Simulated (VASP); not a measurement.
# MgO (Fm-3m) in VASP: further runs

The runs below take MgO through elastic constants, with PBE.

Program: VASP 6.6.1. These are calculated values, not measurements. Logs are shortened: lines on timing, memory, paths and dates and some standing lists are left out, and cuts for length are marked.

### Step 1. The cell of the first run

The structure is cubic, space group Fm-3m (No. 225). Conventional cell: a = 4.136 Å, b = 4.136 Å, c = 4.136 Å, α = 90.00°, β = 90.00°, γ = 90.00°. Mg (site symmetry m-3m) has 6 O at 2.07 Å within 2.7 Å. Within 2.7 Å of O (site symmetry m-3m) lie 6 Mg at 2.07 Å.

### Step 2. Elastic constants, PBE

INCAR reads:

```
SYSTEM = MgO
PREC = Accurate
ENCUT = 600
EDIFF = 1E-8
ISMEAR = 0
SIGMA = 0.01
LREAL = .FALSE.
LASPH = .TRUE.
NELM = 80
ALGO = Normal
ISIF = 3
LWAVE = .FALSE.
LCHARG = .TRUE.
GGA = PE
IBRION = 6
NFREE = 2
POTIM = 0.015
NSW = 1
```

KPOINTS reads:

```
regular mesh
0
G
  10 10 10
  0 0 0
```

POSCAR reads:

```
MgO
1.0
    0.0000000000      2.0677851755      2.0677851755
    2.0677851755      0.0000000000      2.0677851755
    2.0677851755      2.0677851755      0.0000000000
Mg O
1 1
Direct
    0.0000000000      0.0000000000      0.0000000000
    0.5000000000      0.5000000000      0.5000000000
```

Potentials or basis: VASP PAW PBE potentials, release 64 (Mg, O).

Run with:

```bash
> cat potpaw_PBE.64/Mg/POTCAR potpaw_PBE.64/O/POTCAR > POTCAR
> mpirun -np 1 vasp_std > vasp.out
```

OUTCAR:

```text
SYSTEM = MgO
   PREC = Accurate
   ENCUT = 600
   EDIFF = 1E-8
   ISMEAR = 0
   LREAL = .FALSE.
   LASPH = .TRUE.
   NELM = 80
   ISIF = 3
   GGA = PE
   IBRION = 6
   NFREE = 2
   POTIM = 0.015
   NSW = 1

 ion  position               nearest neighbor table
   1  0.000  0.000  0.000-   2 2.07   2 2.07   2 2.07   2 2.07   2 2.07   2 2.07
   2  0.500  0.500  0.500-   1 2.07   1 2.07   1 2.07   1 2.07   1 2.07   1 2.07

  LATTYP: Found a face centered cubic cell.
 ALAT       =     4.1355703510

  Lattice vectors:

 A1 = (   0.0000000000,   2.0677851755,   2.0677851755)
 A2 = (   2.0677851755,   0.0000000000,   2.0677851755)
 A3 = (   2.0677851755,   2.0677851755,   0.0000000000)

Analysis of symmetry for initial positions (statically):
=====================================================================
 Subroutine PRICEL returns:
 Original cell was already a primitive cell.

 Routine SETGRP: Setting up the symmetry group for a
 face centered cubic supercell.

 Subroutine GETGRP returns: Found 48 space group operations
 (whereof 48 operations were pure point group operations)
 out of a pool of 48 trial point group operations.

The static configuration has the point symmetry O_h .

Analysis of symmetry for dynamics (positions and initial velocities):
=====================================================================
 Subroutine PRICEL returns:
 Original cell was already a primitive cell.

 Routine SETGRP: Setting up the symmetry group for a
 face centered cubic supercell.

 Subroutine GETGRP returns: Found 48 space group operations
 (whereof 48 operations were pure point group operations)
 out of a pool of 48 trial point group operations.

The dynamic configuration has the point symmetry O_h .

 Subroutine INISYM returns: Found 48 space group operations
 (whereof 48 operations are pure point group operations),
 and found     1 'primitive' translations

----------------------------------------------------------------------------------------

                                     Primitive cell

  volume of cell :      17.6826

  direct lattice vectors                    reciprocal lattice vectors
     0.000000000  2.067785176  2.067785176    -0.241804616  0.241804616  0.241804616
     2.067785176  0.000000000  2.067785176     0.241804616 -0.241804616  0.241804616
     2.067785176  2.067785176  0.000000000     0.241804616  0.241804616 -0.241804616

  length of vectors
     2.924289839  2.924289839  2.924289839     0.418817880  0.418817880  0.418817880

  position of ions in fractional coordinates (direct lattice)
     0.000000000  0.000000000  0.000000000
     0.500000000  0.500000000  0.500000000

  ion indices of the primitive-cell ions
   primitive index   ion index
                 1           1
                 2           2

----------------------------------------------------------------------------------------

 KPOINTS: regular mesh

Automatic generation of k-mesh.
 Grid dimensions read from file:
 generate k-points for:   10   10   10

 Generating k-lattice:

  Cartesian coordinates                     Fractional coordinates (reciprocal lattice)
[... 107 lines left out ...]
  free energy    TOTEN  =       -11.85245489 eV

  energy without entropy =      -11.85245489  energy(sigma->0) =      -11.85245489

------------------------ aborting loop because EDIFF is reached ----------------------------------------

  FORCE on cell =-STRESS in cart. coord.  units (eV):
  Direction    XX          YY          ZZ          XY          YZ          ZX
  --------------------------------------------------------------------------------------
  -------------------------------------------------------------------------------------
  Total        1.5487157      1.5487157      1.5487157      0.0000000      0.0000000     -0.0000000
  in kB      140.3253177    140.3253177    140.3253177      0.0000000      0.0000000     -0.0000000
  external PRESSURE =     140.3253177 kB  Pullay stress =       0.0000000 kB
[... 89 lines left out ...]
  FREE ENERGIE OF THE ION-ELECTRON SYSTEM (eV)
  ---------------------------------------------------
  free  energy   TOTEN  =       -11.8240047498 eV

  energy  without entropy=      -11.8240047498  energy(sigma->0) =      -11.82400475

[... ionic steps 4 to 14 ...]

--------------------------------------- Ionic step       15  -------------------------------------------

 number of electron       7.9999998 magnetization

------------------------ aborting loop because EDIFF is reached ----------------------------------------
[... 67 lines left out ...]
--------------------------------------- Ionic step       17  -------------------------------------------

 number of electron       7.9999999 magnetization

 Free energy of the ion-electron system (eV)
  ---------------------------------------------------
  ext. energy  EPLUGINS =         0.00000000
  ---------------------------------------------------
  free energy    TOTEN  =       -11.85165662 eV

  energy without entropy =      -11.85165662  energy(sigma->0) =      -11.85165662

 E-fermi :   3.6858     XC(G=0): -11.3416

 val. band max:        3.6095074002   @ k =   0.0000   0.0000   0.0000
 cond. band min:       8.8917763980   @ k =   0.0000   0.0000   0.0000
 fundamental gap:      5.2822689978
 Fermi energy:         3.6857999470

 k-point     1 :       0.0000    0.0000    0.0000
  band No.  band energies     occupation
      1     -13.9441      2.00000
      2       3.6092      2.00000
      3       3.6095      2.00000
      4       3.6095      2.00000
      5       8.8918      0.00000
      6      19.7235      0.00000
      7      19.7241      0.00000
      8      19.7241      0.00000
[... 243 lines left out ...]
 k-point    24 :       0.4000    0.3000    0.0000
  band No.  band energies     occupation
      1     -12.5773      2.00000
      2      -0.1478      2.00000
      3       2.2258      2.00000
      4       2.4587      2.00000
      5      13.6366      0.00000
      6      14.0712      0.00000
      7      17.8116      0.00000
      8      22.5263      0.00000

 [... further k-points ...]

------------------------ aborting loop because EDIFF is reached ----------------------------------------

  FORCE on cell =-STRESS in cart. coord.  units (eV):
  Direction    XX          YY          ZZ          XY          YZ          ZX
  --------------------------------------------------------------------------------------
  -------------------------------------------------------------------------------------
  Total        1.5591890      1.5478426      1.5478426      0.0000000      0.0000000      0.0000000
  in kB      141.2742775    140.2462057    140.2462057      0.0000000      0.0000000      0.0000000
  external PRESSURE =     140.5888963 kB  Pullay stress =       0.0000000 kB
[... 17 lines left out ...]
  FREE ENERGIE OF THE ION-ELECTRON SYSTEM (eV)
  ---------------------------------------------------
  free  energy   TOTEN  =       -11.8516566238 eV

  energy  without entropy=      -11.8516566238  energy(sigma->0) =      -11.85165662

 INTERNAL STRAIN TENSORS FROM STRAINED CELLS
 ============================================

 INTERNAL STRAIN TENSOR FOR ION    1 for displacements in x,y,z  (eV/Angst):
          X           Y           Z          XY          YZ          ZX
  --------------------------------------------------------------------------------
  x     0.00000     0.00000    -0.00000    -0.00000    -0.00000     0.00000
  y     0.00000    -0.00000    -0.00000     0.00000     0.00000     0.00000
  z    -0.00000    -0.00000     0.00000    -0.00000     0.00000    -0.00000

 INTERNAL STRAIN TENSORS FROM DISPLACED ATOMS
 ============================================

 INTERNAL STRAIN TENSOR FOR ION    1 for displacements in x,y,z  (eV/Angst):
          X           Y           Z          XY          YZ          ZX
  --------------------------------------------------------------------------------
  x     0.00000     0.00000     0.00000     0.00000     0.00000     0.00000
  y     0.00000     0.00000     0.00000     0.00000     0.00000     0.00000
  z     0.00000     0.00000     0.00000     0.00000     0.00000     0.00000

 INTERNAL STRAIN TENSOR FOR ION    2 for displacements in x,y,z  (eV/Angst):
          X           Y           Z          XY          YZ          ZX
  --------------------------------------------------------------------------------
  x     0.00000     0.00000     0.00000     0.00000     0.00000     0.00000
  y     0.00000     0.00000     0.00000     0.00000     0.00000     0.00000
  z     0.00000     0.00000     0.00000     0.00000     0.00000     0.00000

 Eigenvectors and eigenvalues of the dynamical matrix
 ----------------------------------------------------

   1 f  =   13.418336 THz    84.309892 2PiTHz  447.587513 cm-1    55.493754 meV
             X         Y         Z           dx          dy          dz
      0.000000  0.000000  0.000000     0.000000    0.630287    0.000000
      2.067785  2.067785  2.067785     0.000000   -0.776362    0.000000
[... 21 lines left out ...]
   6 f/i=    0.003960 THz     0.024879 2PiTHz    0.132079 cm-1     0.016376 meV
             X         Y         Z           dx          dy          dz
      0.000000  0.000000  0.000000     0.000000    0.000000    0.776362
      2.067785  2.067785  2.067785     0.000000    0.000000    0.630287

--------------------------------------------------------------------------------------------------------

 ELASTIC MODULI CONTR FROM IONIC RELAXATION (kBar)
 Direction    XX          YY          ZZ          XY          YZ          ZX
 --------------------------------------------------------------------------------
 XX           0.0000      0.0000      0.0000      0.0000      0.0000      0.0000
 YY           0.0000      0.0000      0.0000      0.0000      0.0000      0.0000
 ZZ           0.0000      0.0000      0.0000      0.0000      0.0000      0.0000
 XY           0.0000      0.0000      0.0000      0.0000      0.0000      0.0000
 YZ           0.0000      0.0000      0.0000      0.0000      0.0000      0.0000
 ZX           0.0000      0.0000      0.0000      0.0000      0.0000      0.0000
 --------------------------------------------------------------------------------

 TOTAL ELASTIC MODULI (kBar)
 Direction    XX          YY          ZZ          XY          YZ          ZX
 --------------------------------------------------------------------------------
 XX        3844.7560    985.5887    985.5887      0.0000     -0.0000      0.0000
 YY         985.5887   3844.7560    985.5887     -0.0000      0.0000      0.0000
 ZZ         985.5887    985.5887   3844.7560      0.0000     -0.0000     -0.0000
 XY           0.0000     -0.0000      0.0000   1561.4616     -0.0000      0.0000
 YZ          -0.0000      0.0000     -0.0000     -0.0000   1561.4616     -0.0000
 ZX           0.0000      0.0000     -0.0000      0.0000     -0.0000   1561.4616
 --------------------------------------------------------------------------------
```

Wall time 3 min (1 thread of Intel Xeon Platinum 8259CL at 2.50GHz (Skylake/Cascade Lake), shared host); peak memory 0.23 GiB.

What came out:

```
Elastic constants C11, C12, C44                         : 399, 113, 156 GPa
Voigt bulk modulus                                      : 208 GPa
Highest phonon frequency at Γ, LO-TO splitting left out : 448 cm⁻¹
```

Phonon frequencies in cm⁻¹ (negative: imaginary):
| q point | frequencies |
| --- | --- |
| (0.000, 0.000, 0.000) | 0 0 0 448 448 448 |

Elastic tensor in Voigt notation (GPa, in the Cartesian axes of the cell as first typed):
```
399 113 113   0   0   0
113 399 113   0   0   0
113 113 399   0   0   0
  0   0   0 156   0   0
  0   0   0   0 156   0
  0   0   0   0   0 156
```

Clamped-ion elastic tensor (GPa):
```
399 113 113   0   0   0
113 399 113   0   0   0
113 113 399   0   0   0
  0   0   0 156   0   0
  0   0   0   0 156   0
  0   0   0   0   0 156
```

On the elastic constants: the cell is under a pressure of 14.0 GPa, the mean of the first three numbers on the first "in kB" line of OUTCAR. With IBRION = 6, VASP's tables follow a convention in which the nine constants of the upper-left block (C11, C12, …, C33) lack the cell's pressure, while stability, moduli and sound speeds follow from the slopes of stress against strain, which include it. So 14.0 GPa was added to those nine, and the others, such as C44, are unchanged. That makes C11 399 GPa in place of 384, and the Voigt bulk modulus 208 GPa in place of 194. The table in the OUTCAR excerpt is as VASP printed it.

Caveat: the cell is under stress, which shifts elastic constants.

### Step 3. Elastic constants, PBE

This run uses another cell than the first one, of 9.17 Å³/atom, 1.037 times its volume.

INCAR reads:

```
SYSTEM = MgO
PREC     = Accurate       ! precision mode
ENCUT    = 600            ! plane-wave cutoff, eV
EDIFF    = 1E-8           ! SCF threshold, eV
ISMEAR   = 0              ! smearing method
SIGMA    = 0.01           ! smearing width, eV
LREAL    = .FALSE.        ! projectors in reciprocal space
LASPH    = .TRUE.         ! aspherical terms in the spheres
NELM     = 100            ! most SCF steps
ALGO     = Normal         ! electronic algorithm
ISIF     = 3              ! what is computed and relaxed
LWAVE    = .FALSE.        ! write WAVECAR
LCHARG   = .FALSE.        ! write CHGCAR
GGA      = PE             ! functional
IBRION   = 6              ! ionic algorithm
NFREE    = 2            
POTIM    = 0.015          ! step
NSW      = 1              ! ionic steps
```

KPOINTS is that of step 2.

POSCAR reads:

```
MgO
1.0
    0.0000000000      2.0927575063      2.0927575063
    2.0927575063      0.0000000000      2.0927575063
    2.0927575063      2.0927575063      0.0000000000
Mg O
1 1
Direct
    0.0000000000      0.0000000000      0.0000000000
    0.5000000000      0.5000000000      0.5000000000
```

Potentials or basis: VASP PAW PBE potentials, release 64 (Mg, O).

Run with:

```bash
> cat potpaw_PBE.64/Mg/POTCAR potpaw_PBE.64/O/POTCAR > POTCAR
> mpirun -np 1 vasp_std > vasp.out
```

OUTCAR:

```text
SYSTEM = MgO
   PREC = Accurate
   ENCUT = 600
   EDIFF = 1E-8
   ISMEAR = 0
   LREAL = .FALSE.
   LASPH = .TRUE.
   NELM = 100
   ISIF = 3
   GGA = PE
   IBRION = 6
   NFREE = 2
   POTIM = 0.015
   NSW = 1

 ion  position               nearest neighbor table
   1  0.000  0.000  0.000-   2 2.09   2 2.09   2 2.09   2 2.09   2 2.09   2 2.09
[... 715 lines left out ...]
      0.000000  0.000000  0.000000     0.009468    0.000414    0.629884
      2.092758  2.092758  2.092758    -0.011673   -0.000511   -0.776544
[... 21 lines left out ...]
   6 f/i=    0.001642 THz     0.010319 2PiTHz    0.054784 cm-1     0.006792 meV
             X         Y         Z           dx          dy          dz
      0.000000  0.000000  0.000000    -0.446859    0.406875   -0.487777
      2.092758  2.092758  2.092758    -0.362464    0.330031   -0.395654

--------------------------------------------------------------------------------------------------------

 ELASTIC MODULI CONTR FROM IONIC RELAXATION (kBar)
 Direction    XX          YY          ZZ          XY          YZ          ZX
 --------------------------------------------------------------------------------
 XX           0.0000      0.0000      0.0000      0.0000      0.0000      0.0000
 YY           0.0000      0.0000      0.0000      0.0000      0.0000      0.0000
 ZZ           0.0000      0.0000      0.0000      0.0000      0.0000      0.0000
 XY           0.0000      0.0000      0.0000      0.0000      0.0000      0.0000
 YZ           0.0000      0.0000      0.0000      0.0000      0.0000      0.0000
 ZX           0.0000      0.0000      0.0000      0.0000      0.0000      0.0000
 --------------------------------------------------------------------------------

 TOTAL ELASTIC MODULI (kBar)
 Direction    XX          YY          ZZ          XY          YZ          ZX
 --------------------------------------------------------------------------------
 XX        3308.0235    947.1310    947.1310      0.0000      0.0000      0.0000
 YY         947.1310   3308.0235    947.1310      0.0000      0.0000     -0.0000
 ZZ         947.1310    947.1310   3308.0235     -0.0000     -0.0000      0.0000
 XY           0.0000      0.0000     -0.0000   1501.7918      0.0000      0.0000
 YZ           0.0000      0.0000     -0.0000      0.0000   1501.7918      0.0000
 ZX           0.0000     -0.0000      0.0000      0.0000      0.0000   1501.7918
 --------------------------------------------------------------------------------
```

stdout:

```text
POSCAR found type information on POSCAR MgO
 POSCAR found :  2 types and       2 ions
 scaLAPACK will be used
 LDA part: xc-table for (Slater+PW92), standard interpolation
 POSCAR, INCAR and KPOINTS ok, starting setup
 FFT: planning ... GRIDC
 FFT: planning ... GRID_SOFT
 FFT: planning ... GRID
 WAVECAR not read
 entering main loop
 Found     2 degrees of freedom:
 Adding 6 more for cell shape distortion
 Finite differences POTIM= 0.01500 DOF=   8
 bond charge predicted
 Finite differences progress:
 bond charge predicted
 Finite differences progress:
 bond charge predicted
 Finite differences progress:
 bond charge predicted
 Finite differences progress:
 bond charge predicted
 Finite differences progress:
 bond charge predicted
 Finite differences progress:
 bond charge predicted
 Finite differences progress:
 bond charge predicted
 Finite differences progress:
 bond charge predicted
 Finite differences progress:
 bond charge predicted
 Finite differences progress:
 bond charge predicted
 Finite differences progress:
 bond charge predicted
 Finite differences progress:
 bond charge predicted
 Finite differences progress:
 bond charge predicted
 Finite differences progress:
 bond charge predicted
 Finite differences progress:
 bond charge predicted
 Finite differences progress:
```

Run time: 3 min. Hardware: 1 thread of Intel Xeon Platinum 8259CL at 2.50GHz (Skylake/Cascade Lake), shared host; peak memory 0.23 GiB.

Results:

* Elastic constants C11, C12, C44: 338, 102, 150 GPa
* Voigt bulk modulus: 180 GPa
* Highest phonon frequency at Γ, LO-TO splitting left out: 413 cm⁻¹

Phonon frequencies in cm⁻¹ (negative: imaginary):
| q point | frequencies |
| --- | --- |
| (0.000, 0.000, 0.000) | 0 0 0 413 413 413 |

Elastic tensor in Voigt notation (GPa, in the Cartesian axes of the cell as first typed):
```
338 102 102   0   0   0
102 338 102   0   0   0
102 102 338   0   0   0
  0   0   0 150   0   0
  0   0   0   0 150   0
  0   0   0   0   0 150
```

Clamped-ion elastic tensor (GPa):
```
338 102 102   0   0   0
102 338 102   0   0   0
102 102 338   0   0   0
  0   0   0 150   0   0
  0   0   0   0 150   0
  0   0   0   0   0 150
```

On the elastic constants: here the cell is under a pressure of 7.0 GPa, so 7.0 GPa was added to the nine constants of the upper-left block (C11, C12, …, C33). That makes C11 338 GPa in place of 331, and the Voigt bulk modulus 180 GPa in place of 173. The table in the OUTCAR excerpt is as VASP printed it.

Caveat: the cell is under stress, which shifts elastic constants.
